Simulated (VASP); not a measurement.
# ZrF2 (P4mm) in VASP: relaxation of cell and atoms with PBE

Aim: the relaxation of cell and atoms of ZrF2 with PBE.

Everything below comes from runs of VASP 6.6.1. Logs are shortened: lines on timing, memory, paths and dates and some standing lists are left out, and cuts for length are marked.

### Step 1. The cell of the first run

Symmetry: P4mm, No. 99, tetragonal system. Conventional cell: a = 3.317 Å, b = 3.317 Å, c = 4.359 Å, α = 90.00°, β = 90.00°, γ = 90.00°. Zr (site symmetry 4mm) has 4 F at 1.82 Å within 2.4 Å. F (site symmetry 2mm) has 2 Zr at 1.82 Å and 4 F at 2.35 Å within 2.4 Å.

The cell was generated, and may not be a known phase.

### Step 2. Relaxation of cell and atoms, PBE

Input file INCAR:

```
SYSTEM = ZrF2
PREC     = Accurate       ! precision mode
ENCUT    = 1350           ! plane-wave cutoff, eV
EDIFF    = 1E-7           ! SCF threshold, eV
ISMEAR   = 0              ! smearing method
SIGMA    = 0.1            ! smearing width, eV
LREAL    = .False.        ! projectors in reciprocal space
LASPH    = .True.         ! aspherical terms in the spheres
NELM     = 120            ! most SCF steps
ALGO     = Normal         ! electronic algorithm
ISIF     = 3              ! what is computed and relaxed
LWAVE    = .False.        ! write WAVECAR
LCHARG   = .False.        ! write CHGCAR
GGA      = PE             ! functional
IBRION   = 2              ! ionic algorithm
NSW      = 90             ! ionic steps
EDIFFG   = -0.04          ! ionic threshold
GGA_COMPAT= .False.      
NELMIN   = 4
```

Input file KPOINTS:

```
Automatic mesh
0
Gamma
  6 6 4
  0 0 0
```

Input file POSCAR:

```
ZrF2
1.0
    3.3168932600      0.0000000000      0.0000000000
    0.0000000000      3.3168932600      0.0000000000
    0.0000000000      0.0000000000      4.3594944000
Zr F
1 2
Direct
    0.5000000000      0.5000000000      0.0958892200
    0.0000000000      0.5000000000      0.2650738200
    0.5000000000      0.0000000000      0.2650738200
```

Potentials or basis: VASP PAW PBE potentials, release 64 (Zr_sv, F_h).

Started as:

```console
> cat potpaw_PBE.64/Zr_sv/POTCAR potpaw_PBE.64/F_h/POTCAR > POTCAR
> mpirun -np 1 vasp_std > vasp.out
```

OUTCAR:

```text
SYSTEM = ZrF2
   PREC = Accurate
   ENCUT = 1350
   EDIFF = 1E-7
   ISMEAR = 0
   LREAL = .False.
   LASPH = .True.
   NELM = 120
   ISIF = 3
   GGA = PE
   IBRION = 2
   NSW = 90
   EDIFFG = -0.04
   NELMIN = 4

 ion  position               nearest neighbor table
   1  0.500  0.500  0.096-   2 1.82   3 1.82   3 1.82   2 1.82
   2  0.000  0.500  0.265-   1 1.82   1 1.82
   3  0.500  0.000  0.265-   1 1.82   1 1.82

  LATTYP: Found a simple tetragonal cell.
 ALAT       =     3.3168932600
 C/A-ratio  =     1.3143306276

  Lattice vectors:

 A1 = (   3.3168932600,   0.0000000000,   0.0000000000)
 A2 = (   0.0000000000,   3.3168932600,   0.0000000000)
 A3 = (   0.0000000000,   0.0000000000,   4.3594944000)

Analysis of symmetry for initial positions (statically):
=====================================================================
 Subroutine PRICEL returns:
 Original cell was already a primitive cell.

 Routine SETGRP: Setting up the symmetry group for a
 simple tetragonal supercell.

 Subroutine GETGRP returns: Found  8 space group operations
 (whereof  8 operations were pure point group operations)
 out of a pool of 16 trial point group operations.

The static configuration has the point symmetry C_4v.

Analysis of symmetry for dynamics (positions and initial velocities):
=====================================================================
 Subroutine PRICEL returns:
 Original cell was already a primitive cell.

 Routine SETGRP: Setting up the symmetry group for a
 simple tetragonal supercell.

 Subroutine GETGRP returns: Found  8 space group operations
 (whereof  8 operations were pure point group operations)
 out of a pool of 16 trial point group operations.

The dynamic configuration has the point symmetry C_4v.

 Subroutine INISYM returns: Found  8 space group operations
 (whereof  8 operations are pure point group operations),
 and found     1 'primitive' translations

----------------------------------------------------------------------------------------

                                     Primitive cell

  volume of cell :      47.9622

  direct lattice vectors                    reciprocal lattice vectors
     3.316893260  0.000000000  0.000000000     0.301486940  0.000000000  0.000000000
     0.000000000  3.316893260  0.000000000     0.000000000  0.301486940  0.000000000
     0.000000000  0.000000000  4.359494400     0.000000000  0.000000000  0.229384398

  length of vectors
     3.316893260  3.316893260  4.359494400     0.301486940  0.301486940  0.229384398

  position of ions in fractional coordinates (direct lattice)
     0.500000000  0.500000000  0.095889220
     0.000000000  0.500000000  0.265073820
     0.500000000  0.000000000  0.265073820

  ion indices of the primitive-cell ions
   primitive index   ion index
                 1           1
                 2           2
                 3           3

----------------------------------------------------------------------------------------

 KPOINTS: Automatic mesh

Automatic generation of k-mesh.
 Grid dimensions read from file:
 generate k-points for:    6    6    4

 Generating k-lattice:

  Cartesian coordinates                     Fractional coordinates (reciprocal lattice)
     0.050247823  0.000000000  0.000000000     0.166666667  0.000000000  0.000000000
     0.000000000  0.050247823  0.000000000     0.000000000  0.166666667  0.000000000
     0.000000000  0.000000000  0.057346100     0.000000000  0.000000000  0.250000000

  Length of vectors
     0.050247823  0.050247823  0.057346100

  Shift w.r.t. Gamma in fractional coordinates (k-lattice)
     0.000000000  0.000000000  0.000000000

 Subroutine IBZKPT returns following result:
 ===========================================

 Found     30 irreducible k-points:

 Following reciprocal coordinates:
            Coordinates               Weight
  0.000000  0.000000  0.000000      1.000000
  0.166667  0.000000  0.000000      4.000000
  0.333333  0.000000  0.000000      4.000000
  0.500000  0.000000  0.000000      2.000000
  0.166667  0.166667  0.000000      4.000000
  0.333333  0.166667  0.000000      8.000000
[... 16 lines left out ...]
  0.333333  0.000000  0.500000      4.000000
  0.500000  0.000000  0.500000      2.000000
 [... further k-points ...]
   k-points           NKPTS =     30   k-points in BZ     NKDIM =     30   number of bands    NBANDS=     17
   number of dos      NEDOS =    301   number of ions     NIONS =      3
   total plane-waves  NPLWV =  86400
   dimension x,y,z NGX =    40 NGY =   40 NGZ =   54
   dimension x,y,z NGXF=    80 NGYF=   80 NGZF=  108
   ions per type =               1   2
   NGX,Y,Z   is equivalent  to a cutoff of  20.05, 20.05, 20.59 a.u.
   NGXF,Y,Z  is equivalent  to a cutoff of  40.10, 40.10, 41.18 a.u.
 SYSTEM =  ZrF2
   PREC   = accura    normal or accurate (medium, high low for compatibility)
   ISTART =      0    job   : 0-new  1-cont  2-samecut
   ICHARG =      2    charge: 1-file 2-atom 10-const
   ISPIN  =      1    spin polarized calculation?
   LNONCOLLINEAR =      F non collinear calculations
   LSORBIT =      F    spin-orbit coupling
   LASPH  =      T    aspherical Exc in radial PAW
   ENCUT  = 1350.0 eV  99.22 Ry    9.96 a.u.   9.94  9.94 13.06*2*pi/ulx,y,z
   NELM   =    120;   NELMIN=  4; NELMDL= -5     # of ELM steps
   EDIFF  = 0.1E-06   stopping-criterion for ELM
   LREAL  =      F    real-space projection
   EDIFFG = -.4E-01   stopping-criterion for IOM
   NSW    =     90    number of steps for IOM
   IBRION =      2    ionic relax: 0-MD 1-quasi-New 2-CG
   NFREE  =      1    steps in history (QN), initial steepest desc. (CG)
   ISIF   =      3    stress and relaxation
   ISYM   =      2    0-nonsym 1-usesym 2-fastsym
   POTIM  = 0.5000    time-step for ionic-motion
   TEBEG  =    0.0;   TEEND  =   0.0 temperature during run
   PSTRESS=    0.0 pullay stress
   NELECT =      26.0000    total number of electrons
   NUPDOWN=      -1.0000    fix difference up-down
   EMIN   =  10.00;   EMAX   =-10.00  energy-range for DOS
   EFERMI =   0.00;   METHOD = LEGACY
   ISMEAR =     0;   SIGMA  =   0.10  broadening in eV -4-tet -1-fermi 0-gaus
   EFERMI_NEDOS =   21; number of points for ismear=-14 and -15
   IALGO  =     38    algorithm
   IMIX   =      4    mixing-type and parameters
     AMIX     =   0.40;   BMIX     =  1.00
     AMIX_MAG =   1.60;   BMIX_MAG =  1.00
  volume/ion in A,a.u.               =      15.99       107.89
  Fermi-wavevector in a.u.,A,eV,Ry     =   1.334851  2.522503 24.243244  1.781828
  Thomas-Fermi vector in A             =   2.463601
   LORBIT       =      0    0 simple, 1 ext, 2 COOP (PROOUT), +10 PAW based schemes
   GGA     = PE    functional components
   LHFCALC =     F    Hartree Fock is set to
   AEXX    =    0.0000 exact exchange contribution
   IVDW    =     0    specifies the selected vdW correction
   LEPSILON=     F    determine dielectric tensor
   LRPA    =     F    only Hartree local field effects (RPA)
 conjugate gradient relaxation of ions
 non-spin polarized calculation
 Gauss-broadening in eV      SIGMA  =   0.10
  energy-cutoff  :     1350.00
  volume of cell :       47.96
 maximum number of plane-waves:      5428
 NGX is ok and might be reduce to    40

--------------------------------------- Ionic step        1  -------------------------------------------

 number of electron      25.9999999 magnetization

 Free energy of the ion-electron system (eV)
  ---------------------------------------------------
  ext. energy  EPLUGINS =         0.00000000
  ---------------------------------------------------
  free energy    TOTEN  =       -16.04041958 eV

  energy without entropy =      -16.03245472  energy(sigma->0) =      -16.03643715

 E-fermi :   6.3271     XC(G=0):  -9.6007

 val. band max:        6.2732531626   @ k =   0.5000   0.3333   0.0000
 cond. band min:       6.3682569526   @ k =   0.3333   0.3333   0.5000
 fundamental gap:      0.0950037900
 Fermi energy:         6.3270595538

 k-point     1 :       0.0000    0.0000    0.0000
  band No.  band energies     occupation
      1     -44.5317      2.00000
      2     -24.5989      2.00000
      3     -23.1171      2.00000
      4     -23.1171      2.00000
      5     -22.3428      2.00000
      6     -19.7641      2.00000
[... 457 lines left out ...]
      4     -23.0518      2.00000
      5     -20.5855      2.00000
      6     -18.0921      2.00000
[... 9 lines left out ...]
     16       9.7760      0.00000
     17      11.2810      0.00000

 [... further k-points ...]

------------------------ aborting loop because EDIFF is reached ----------------------------------------

  FORCE on cell =-STRESS in cart. coord.  units (eV):
  Direction    XX          YY          ZZ          XY          YZ          ZX
  --------------------------------------------------------------------------------------
  -------------------------------------------------------------------------------------
  Total       23.7512015     23.7512015      8.0677309      0.0000000      0.0000000     -0.0000000
  in kB      793.4088703    793.4088703    269.5025459      0.0000000      0.0000000     -0.0000000
  external PRESSURE =     618.7734289 kB  Pullay stress =       0.0000000 kB
[... 92 lines left out ...]
  FREE ENERGIE OF THE ION-ELECTRON SYSTEM (eV)
  ---------------------------------------------------
  free  energy   TOTEN  =       -16.1444668885 eV

  energy  without entropy=      -16.1246424076  energy(sigma->0) =      -16.13455465

[... ionic steps 4 to 29 ...]

--------------------------------------- Ionic step       30  -------------------------------------------

 number of electron      25.9999999 magnetization

------------------------ aborting loop because EDIFF is reached ----------------------------------------
[... 69 lines left out ...]
--------------------------------------- Ionic step       32  -------------------------------------------

 number of electron      25.9999993 magnetization

 Free energy of the ion-electron system (eV)
  ---------------------------------------------------
  ext. energy  EPLUGINS =         0.00000000
  ---------------------------------------------------
  free energy    TOTEN  =       -20.40012815 eV

  energy without entropy =      -20.39975840  energy(sigma->0) =      -20.39994328

 E-fermi :   4.8496     XC(G=0):  -8.5510

 val. band max:        4.6949720569   @ k =   0.5000   0.5000   0.2500
 cond. band min:       4.9532813194   @ k =   0.0000   0.0000   0.0000
 fundamental gap:      0.2583092626
 Fermi energy:         4.8495959811

 k-point     1 :       0.0000    0.0000    0.0000
  band No.  band energies     occupation
      1     -45.8974      2.00000
      2     -24.2347      2.00000
      3     -24.2347      2.00000
      4     -23.2436      2.00000
      5     -21.7292      2.00000
      6     -21.6857      2.00000
[... 457 lines left out ...]
      4     -23.5919      2.00000
      5     -21.6537      2.00000
      6     -20.3103      2.00000
[... 9 lines left out ...]
     16       8.0222      0.00000
     17       8.1050      0.00000

 [... further k-points ...]

------------------------ aborting loop because EDIFF is reached ----------------------------------------

  FORCE on cell =-STRESS in cart. coord.  units (eV):
  Direction    XX          YY          ZZ          XY          YZ          ZX
  --------------------------------------------------------------------------------------
  -------------------------------------------------------------------------------------
  Total        0.0106020      0.0106020      0.0804043      0.0000000      0.0000000      0.0000000
  in kB        0.2924152      0.2924152      2.2176336      0.0000000      0.0000000      0.0000000
  external PRESSURE =       0.9341547 kB  Pullay stress =       0.0000000 kB
[... 18 lines left out ...]
  FREE ENERGIE OF THE ION-ELECTRON SYSTEM (eV)
  ---------------------------------------------------
  free  energy   TOTEN  =       -20.4001281491 eV

  energy  without entropy=      -20.3997584046  energy(sigma->0) =      -20.39994328

 reached required accuracy - stopping structural energy minimisation
```

Run time: 49 min. Hardware: 1 thread of Intel Xeon Platinum 8375C at 2.90GHz (Ice Lake), shared host; peak memory 0.39 GiB.

Results:

| Item | Value |
| --- | --- |
| Free energy | -20.4001 eV |
| Relaxed volume | 19.36 Å³/atom |
| Relaxed cell | a = 4.201 Å, b = 4.201 Å, c = 3.291 Å, α = 90.00°, β = 90.00°, γ = 90.00° |
| Space group after relaxing (to 0.1 Å) | P4/mmm (No. 123) |
| Pressure after relaxing | 0.1 GPa |
| Largest force after relaxing | 0.032 eV/Å |
| Band gap on the k mesh | zero (bands 13 and 14 overlap by 1.26 eV) |

Forces on the atoms (eV/Å):
```
Zr   0.000  0.000  0.032
F    0.000  0.000 -0.016
F    0.000  0.000 -0.016
```

Final structure:
```
Zr F
1.0
     4.20106    0.00000    0.00000
     0.00000    4.20106    0.00000
     0.00000    0.00000    3.29141
Zr F
1 2
Direct
  0.50000 0.50000 0.20729
  0.00000 0.50000 0.20937
  0.50000 0.00000 0.20937
```

Caveat: the k points lie up to 0.48 Å⁻¹ apart in the final cell, too coarse for converged energies and pressures of a metal; the volume moved by over 15 % at a fixed basis, so the end points are rough.

The gap in the log of VASP goes by the Fermi energy; the results here count the filled bands.